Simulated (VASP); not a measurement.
Input of a VASP 6.6.1 run:

INCAR

```
PREC = Accurate
ENCUT = 520
EDIFF = 1E-6
ISMEAR = 0
SIGMA = 0.1
LREAL = Auto
LASPH = True
NELM = 80
ALGO = Normal
ISIF = 2
LWAVE = False
LCHARG = False
GGA = PE
NBANDS = 78
```

Contents of KPOINTS:

```
Automatic mesh
0
Gamma
  12 12 3
```

Contents of POSCAR:

```
TaN
1.0
    2.9738751855      0.0000000000      0.0000000000
   -1.4869375927      2.5754514584      0.0000000000
    0.0000000000      0.0000000000     22.4818498742
Ta N
8 8
Direct
    0.0000000000      0.0000000000      0.0000000000
    0.3333333333      0.6666666667      0.1247787468
    0.6666666667      0.3333333333      0.2496262675
    0.3333333333      0.6666666667      0.3749599176
    0.6666666667      0.3333333333      0.5000000000
    0.3333333333      0.6666666667      0.6250400824
    0.6666666667      0.3333333333      0.7503737325
    0.3333333333      0.6666666667      0.8752212532
    0.6666666667      0.3333333333      0.0603041118
    0.0000000000      0.0000000000      0.1895652984
    0.0000000000      0.0000000000      0.3125869501
    0.0000000000      0.0000000000      0.4375142247
    0.0000000000      0.0000000000      0.5624857753
    0.0000000000      0.0000000000      0.6874130499
    0.0000000000      0.0000000000      0.8104347016
    0.6666666667      0.3333333333      0.9396958882
```

Potentials or basis: VASP PAW PBE potentials, release 64 (Ta_pv, N).

Run with:

```sh
$ cat potpaw_PBE.64/Ta_pv/POTCAR potpaw_PBE.64/N/POTCAR > POTCAR
$ mpirun -np 1 vasp_std > vasp.out
```

(1) What does it give for the pressure?

(2) What does it give for the largest force?

(3) Predict the band gap on the k mesh.

Results:

(1) 0.7 GPa.

(2) 0.014 eV/Å.

(3) zero (bands 64 and 65 overlap by 0.65 eV).

Caveat: spin-orbit coupling is left out, which moves the levels of the heavy elements.

Cost: the PBE single point behind this (16 atoms in its input) needed 33 min of wall time on one MPI rank of AMD EPYC 7R43 (Zen 3). The host was shared with other jobs.
